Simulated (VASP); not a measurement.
# Li: single point with r2SCAN

Crystal: Li.

```
Li
1.0
     3.11100    0.00000    0.00000
    -1.55550    2.61338    0.00000
     0.00000    0.00000    5.09300
Li
2
Direct
  0.33333 0.66667 0.25000
  0.66667 0.33333 0.75000
```

This cell differs from its parent crystal: strain -0.0300 x Voigt [0, 1, 0, 0, 0, 0].

```
Program                : VASP 6.6.1
Task                   : single point
Functional             : r2SCAN
Potentials or basis    : VASP PAW PBE potentials, release 64 (Li_sv)
Cutoff                 : 520 eV
k mesh                 : 18 × 18 × 10
Occupations            : gaussian, width 0.15 eV
Spin                   : no spin polarisation
Dipole correction      : no
Further INCAR settings : ALGO = Normal; EDIFF = 1e-06; NBANDS = 10
```

The largest force is 0.012 eV/Å. The band gap on the k mesh is zero (bands 3 and 4 overlap by 5.04 eV).

Forces on the atoms (eV/Å):
```
Li   0.000 -0.012  0.000
Li   0.000  0.012  0.000
```

Levels at points of the mesh, in eV from the Fermi level:
```tsv
k point	band 1	band 2	band 3	band 4	band 5	band 6	band 7	band 8
(0.00, 0.00, 0.00)	-48.10	-48.08	-3.84	-0.10	2.94	13.59	14.05	14.96
(0.50, 0.00, 0.00)	-48.08	-48.08	-0.10	1.08	4.93	6.06	6.55	8.28
(0.00, 0.50, 0.00)	-48.08	-48.08	0.09	1.29	5.22	6.27	6.74	8.32
(0.00, 0.00, 0.50)	-48.09	-48.09	-2.67	-2.67	8.25	8.25	14.60	14.60
(0.50, 0.00, 0.50)	-48.08	-48.08	0.71	0.71	3.65	3.65	11.04	11.04
(0.00, 0.50, 0.50)	-48.08	-48.08	0.90	0.90	3.89	3.89	10.33	10.33
```

It took 9.8 min on 1 thread of Intel(R) Xeon(R) Platinum 8488C (Sapphire Rapids) (shared host), peak memory 0.29 GiB.

Caveat: the cell differs from its parent crystal (strain -0.0300 x Voigt [0, 1, 0, 0, 0, 0]); the PAW data sets were made with another functional, which shifts forces and pressure a little.
